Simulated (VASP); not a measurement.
# Sb (Pm-3n) in VASP: further runs, part 2 of 2

VASP 6.6.1. Earlier steps stand in the parts before.

### Step 5. Relaxation of cell and atoms, r2SCAN

This run uses another cell than the first one, of 27.18 Å³/atom.

Input file POSCAR:

```
Sb
1.0
    6.0135035706      0.0000000000      0.0000000000
    0.0000000000      6.0135035706      0.0000000000
    0.0000000000      0.0000000000      6.0135035706
Sb
8
Direct
    0.0000000000      0.0000000000      0.0000000000
    0.5000000000      0.5000000000      0.5000000000
    0.2500000000      0.0000000000      0.5000000000
    0.7500000000      0.0000000000      0.5000000000
    0.5000000000      0.2500000000      0.0000000000
    0.5000000000      0.7500000000      0.0000000000
    0.0000000000      0.5000000000      0.2500000000
    0.0000000000      0.5000000000      0.7500000000
```

Input file INCAR.step1:

```
PREC = Accurate
ENCUT = 600
ISMEAR = -1
SIGMA = 0.1
LREAL = F
LASPH = T
NELM = 60
GGA = PE
ALGO = Normal
EDIFF = 1E-4
LWAVE = T
LCHARG = F
```

Input file INCAR.step2:

```
PREC = Accurate
ENCUT = 600
EDIFF = 1E-6
ISMEAR = -1
SIGMA = 0.1
LREAL = F
LASPH = T
NELM = 60
ALGO = Normal
ISIF = 3
LWAVE = F
LCHARG = F
METAGGA = R2SCAN
LMIXTAU = T
IBRION = 2
NSW = 80
EDIFFG = -0.01
ISTART = 1
```

Input file KPOINTS:

```
regular mesh
0
Gamma
  4 4 4
```

Potentials or basis: VASP PAW PBE potentials, release 64 (Sb).

Started as:

```bash
> cat potpaw_PBE.64/Sb/POTCAR > POTCAR
> cp INCAR.step1 INCAR
> mpirun -np 1 vasp_std > vasp.out
> cp INCAR.step2 INCAR
> mpirun -np 1 vasp_std > vasp.out
```

OUTCAR:

```text
PREC = Accurate
   ENCUT = 600
   EDIFF = 1E-6
   ISMEAR = -1
   LREAL = F
   LASPH = T
   NELM = 60
   ISIF = 3
   METAGGA = R2SCAN
   IBRION = 2
   NSW = 80
   EDIFFG = -0.01
   ISTART = 1

 ion  position               nearest neighbor table
   1  0.000  0.000  0.000-   3 3.36   4 3.36   5 3.36   6 3.36   7 3.36   8 3.36   3 3.36   4 3.36
                             7 3.36   8 3.36   5 3.36   6 3.36
   2  0.500  0.500  0.500-   3 3.36   4 3.36   5 3.36   6 3.36   7 3.36   8 3.36   5 3.36   6 3.36
                             3 3.36   4 3.36   7 3.36   8 3.36
   3  0.250  0.000  0.500-   4 3.01   4 3.01   1 3.36   1 3.36   2 3.36   2 3.36   8 3.68   5 3.68
                             5 3.68   6 3.68   6 3.68   7 3.68   8 3.68   7 3.68
   4  0.750  0.000  0.500-   3 3.01   3 3.01   1 3.36   1 3.36   2 3.36   2 3.36   8 3.68   5 3.68
                             5 3.68   6 3.68   6 3.68   7 3.68   8 3.68   7 3.68
   5  0.500  0.250  0.000-   6 3.01   6 3.01   1 3.36   2 3.36   2 3.36   1 3.36   8 3.68   4 3.68
                             3 3.68   4 3.68   3 3.68   7 3.68   7 3.68   8 3.68
   6  0.500  0.750  0.000-   5 3.01   5 3.01   1 3.36   2 3.36   2 3.36   1 3.36   8 3.68   4 3.68
                             3 3.68   4 3.68   3 3.68   7 3.68   7 3.68   8 3.68
   7  0.000  0.500  0.250-   8 3.01   8 3.01   1 3.36   2 3.36   1 3.36   2 3.36   3 3.68   4 3.68
                             5 3.68   3 3.68   4 3.68   6 3.68   5 3.68   6 3.68
   8  0.000  0.500  0.750-   7 3.01   7 3.01   1 3.36   2 3.36   1 3.36   2 3.36   3 3.68   4 3.68
                             5 3.68   3 3.68   4 3.68   6 3.68   5 3.68   6 3.68

  LATTYP: Found a simple cubic cell.
 ALAT       =     6.0135035706

  Lattice vectors:

 A1 = (   6.0135035706,   0.0000000000,   0.0000000000)
 A2 = (   0.0000000000,   6.0135035706,   0.0000000000)
 A3 = (   0.0000000000,   0.0000000000,   6.0135035706)

Analysis of symmetry for initial positions (statically):
=====================================================================
 Subroutine PRICEL returns:
 Original cell was already a primitive cell.

 Routine SETGRP: Setting up the symmetry group for a
 simple cubic supercell.

 Subroutine GETGRP returns: Found 48 space group operations
 (whereof 24 operations were pure point group operations)
 out of a pool of 48 trial point group operations.

The static configuration has the point symmetry T_h .
 The point group associated with its full space group is O_h .

Analysis of symmetry for dynamics (positions and initial velocities):
=====================================================================
 Subroutine PRICEL returns:
 Original cell was already a primitive cell.

 Routine SETGRP: Setting up the symmetry group for a
 simple cubic supercell.

 Subroutine GETGRP returns: Found 48 space group operations
 (whereof 24 operations were pure point group operations)
 out of a pool of 48 trial point group operations.

The dynamic configuration has the point symmetry T_h .
 The point group associated with its full space group is O_h .

 Subroutine INISYM returns: Found 48 space group operations
 (whereof 24 operations are pure point group operations),
 and found     1 'primitive' translations

----------------------------------------------------------------------------------------

                                     Primitive cell

  volume of cell :     217.4617

  direct lattice vectors                    reciprocal lattice vectors
     6.013503571  0.000000000  0.000000000     0.166292410  0.000000000  0.000000000
     0.000000000  6.013503571  0.000000000     0.000000000  0.166292410  0.000000000
     0.000000000  0.000000000  6.013503571     0.000000000  0.000000000  0.166292410

  length of vectors
     6.013503571  6.013503571  6.013503571     0.166292410  0.166292410  0.166292410

  position of ions in fractional coordinates (direct lattice)
[... 47 lines left out ...]
            Coordinates               Weight
  0.000000  0.000000  0.000000      1.000000
  0.250000  0.000000  0.000000      6.000000
  0.500000  0.000000  0.000000      3.000000
  0.250000  0.250000  0.000000     12.000000
  0.500000  0.250000  0.000000     12.000000
  0.500000  0.500000  0.000000      3.000000
  0.250000  0.250000  0.250000      8.000000
  0.500000  0.250000  0.250000     12.000000
  0.500000  0.500000  0.250000      6.000000
  0.500000  0.500000  0.500000      1.000000
   k-points           NKPTS =     10   k-points in BZ     NKDIM =     10   number of bands    NBANDS=     25
   number of dos      NEDOS =    301   number of ions     NIONS =      8
   total plane-waves  NPLWV = 110592
   dimension x,y,z NGX =    48 NGY =   48 NGZ =   48
   dimension x,y,z NGXF=    96 NGYF=   96 NGZF=   96
   ions per type =               8
   NGX,Y,Z   is equivalent  to a cutoff of  13.27, 13.27, 13.27 a.u.
   NGXF,Y,Z  is equivalent  to a cutoff of  26.54, 26.54, 26.54 a.u.
 SYSTEM =  unknown system
   PREC   = accura    normal or accurate (medium, high low for compatibility)
   ISTART =      1    job   : 0-new  1-cont  2-samecut
   ICHARG =      0    charge: 1-file 2-atom 10-const
   ISPIN  =      1    spin polarized calculation?
   LNONCOLLINEAR =      F non collinear calculations
   LSORBIT =      F    spin-orbit coupling
   LASPH  =      T    aspherical Exc in radial PAW
   ENCUT  =  600.0 eV  44.10 Ry    6.64 a.u.  12.01 12.01 12.01*2*pi/ulx,y,z
   NELM   =     60;   NELMIN=  2; NELMDL=  0     # of ELM steps
   EDIFF  = 0.1E-05   stopping-criterion for ELM
   LREAL  =      F    real-space projection
   EDIFFG = -.1E-01   stopping-criterion for IOM
   NSW    =     80    number of steps for IOM
   IBRION =      2    ionic relax: 0-MD 1-quasi-New 2-CG
   NFREE  =      1    steps in history (QN), initial steepest desc. (CG)
   ISIF   =      3    stress and relaxation
   ISYM   =      2    0-nonsym 1-usesym 2-fastsym
   POTIM  = 0.5000    time-step for ionic-motion
   TEBEG  =    0.0;   TEEND  =   0.0 temperature during run
   PSTRESS=    0.0 pullay stress
   NELECT =      40.0000    total number of electrons
   NUPDOWN=      -1.0000    fix difference up-down
   EMIN   =  10.00;   EMAX   =-10.00  energy-range for DOS
   EFERMI =   0.00;   METHOD = LEGACY
   ISMEAR =    -1;   SIGMA  =   0.10  broadening in eV -4-tet -1-fermi 0-gaus
   EFERMI_NEDOS =   21; number of points for ismear=-14 and -15
   IALGO  =     38    algorithm
   IMIX   =      4    mixing-type and parameters
     AMIX     =   0.40;   BMIX     =  1.00
     AMIX_MAG =   1.60;   BMIX_MAG =  1.00
  volume/ion in A,a.u.               =      27.18       183.44
  Fermi-wavevector in a.u.,A,eV,Ry     =   0.931038  1.759406 11.793954  0.866831
  Thomas-Fermi vector in A             =   2.057489
   LORBIT       =      0    0 simple, 1 ext, 2 COOP (PROOUT), +10 PAW based schemes
   METAGGA = R2SCAN    functional components
   LHFCALC =     F    Hartree Fock is set to
   AEXX    =    0.0000 exact exchange contribution
   IVDW    =     0    specifies the selected vdW correction
   LEPSILON=     F    determine dielectric tensor
   LRPA    =     F    only Hartree local field effects (RPA)
 conjugate gradient relaxation of ions
 non-spin polarized calculation
  energy-cutoff  :      600.00
  volume of cell :      217.46
 maximum number of plane-waves:      7275
   NGX = 25   NGY = 25   NGZ = 25

--------------------------------------- Ionic step        1  -------------------------------------------

 number of electron      40.0000005 magnetization

 Free energy of the ion-electron system (eV)
  ---------------------------------------------------
  ext. energy  EPLUGINS =         0.00000000
  ---------------------------------------------------
  free energy    TOTEN  =      -201.32784970 eV

  energy without entropy =     -201.06794890  energy(sigma->0) =     -201.19789930

------------------------ aborting loop because EDIFF is reached ----------------------------------------

  FORCE on cell =-STRESS in cart. coord.  units (eV):
  Direction    XX          YY          ZZ          XY          YZ          ZX
  --------------------------------------------------------------------------------------
  -------------------------------------------------------------------------------------
  Total        1.6534668      1.6534668      1.6534668      0.0000000     -0.0000000      0.0000000
  in kB       12.1821329     12.1821329     12.1821329      0.0000000     -0.0000000      0.0000000
  external PRESSURE =      12.1821329 kB  Pullay stress =       0.0000000 kB
[... 71 lines left out ...]
--------------------------------------- Ionic step        3  -------------------------------------------

 number of electron      40.0000000 magnetization

 Free energy of the ion-electron system (eV)
  ---------------------------------------------------
  ext. energy  EPLUGINS =         0.00000000
  ---------------------------------------------------
  free energy    TOTEN  =      -201.34418453 eV

  energy without entropy =     -201.08526040  energy(sigma->0) =     -201.21472247

 E-fermi :   8.1016     XC(G=0): -10.6607

 val. band max:        8.0449546632   @ k =   0.2500   0.2500   0.0000
 cond. band min:       8.1496133213   @ k =   0.5000   0.5000   0.5000
 fundamental gap:      0.1046586582
 Fermi energy:         8.1016337805

 k-point     1 :       0.0000    0.0000    0.0000
  band No.  band energies     occupation
      1      -5.2950      2.00000
      2      -2.1792      2.00000
      3      -2.1792      2.00000
      4      -1.8746      2.00000
      5      -0.2603      2.00000
      6      -0.2603      2.00000
[... 304 lines left out ...]
  FREE ENERGIE OF THE ION-ELECTRON SYSTEM (eV)
  ---------------------------------------------------
  free  energy   TOTEN  =      -201.3441845347 eV

  energy  without entropy=     -201.0852604041  energy(sigma->0) =     -201.21472247

 reached required accuracy - stopping structural energy minimisation
```

Run time: 6.2 min. Hardware: 1 thread of AMD EPYC 9R45 (Zen 5), shared host; peak memory 0.35 GiB.

What came out:

```
Free energy                           : -201.3442 eV
Relaxed volume                        : 27.73 Å³/atom
Relaxed cell                          : a = 6.054 Å, b = 6.054 Å, c = 6.054 Å, α = 90.00°, β = 90.00°, γ = 90.00°
Space group after relaxing (to 0.1 Å) : Pm-3n (No. 223)
Energy gained by relaxing             : 2.0 meV/atom
Ionic steps                           : 3
Pressure after relaxing               : 0.0 GPa
Band gap on the k mesh                : zero (bands 20 and 21 overlap by 0.17 eV)
```

The path:
```csv
step,energy change (eV),largest force (eV/Å),pressure (GPa),volume (Å³)
1,0.0000,0.0000,1.22,217.46
2,-0.0126,0.0000,-0.54,224.03
3,-0.0163,0.0000,0.00,221.85
```

Final structure:
```yaml
crystal:
  lattice:
    - [6.05372, 0.00000, 0.00000]
    - [0.00000, 6.05372, 0.00000]
    - [0.00000, 0.00000, 6.05372]
  atoms:
    - { symbol: Sb, position: [0.00000, 0.00000, 0.00000] }
    - { symbol: Sb, position: [0.50000, 0.50000, 0.50000] }
    - { symbol: Sb, position: [0.25000, 0.00000, 0.50000] }
    - { symbol: Sb, position: [0.75000, 0.00000, 0.50000] }
    - { symbol: Sb, position: [0.50000, 0.25000, 0.00000] }
    - { symbol: Sb, position: [0.50000, 0.75000, 0.00000] }
    - { symbol: Sb, position: [0.00000, 0.50000, 0.25000] }
    - { symbol: Sb, position: [0.00000, 0.50000, 0.75000] }
```

Levels at points of the mesh, in eV from the Fermi level:
```tsv
k point	band 16	band 17	band 18	band 19	band 20	band 21	band 22	band 23	band 24	band 25
(0.00, 0.00, 0.00)	-3.11	-2.36	-1.69	-1.69	-1.69	0.78	0.78	0.78	1.31	1.31
(0.50, 0.00, 0.00)	-2.25	-1.35	-1.35	-0.76	-0.76	0.29	0.29	1.21	1.21	1.37
(0.50, 0.50, 0.00)	-1.53	-1.31	-1.31	-0.58	-0.27	0.48	0.53	1.26	1.26	1.59
(0.50, 0.50, 0.50)	-1.45	0.05	0.05	0.05	0.05	0.05	0.05	0.08	0.08	0.08
```

Caveat: the highest band is partly filled, so the run has too few bands; the PAW data sets were made with another functional, which shifts forces and pressure a little; spin-orbit coupling is left out, which moves the levels of the heavy elements.

The gap in the log of VASP goes by the Fermi energy; the results here count the filled bands.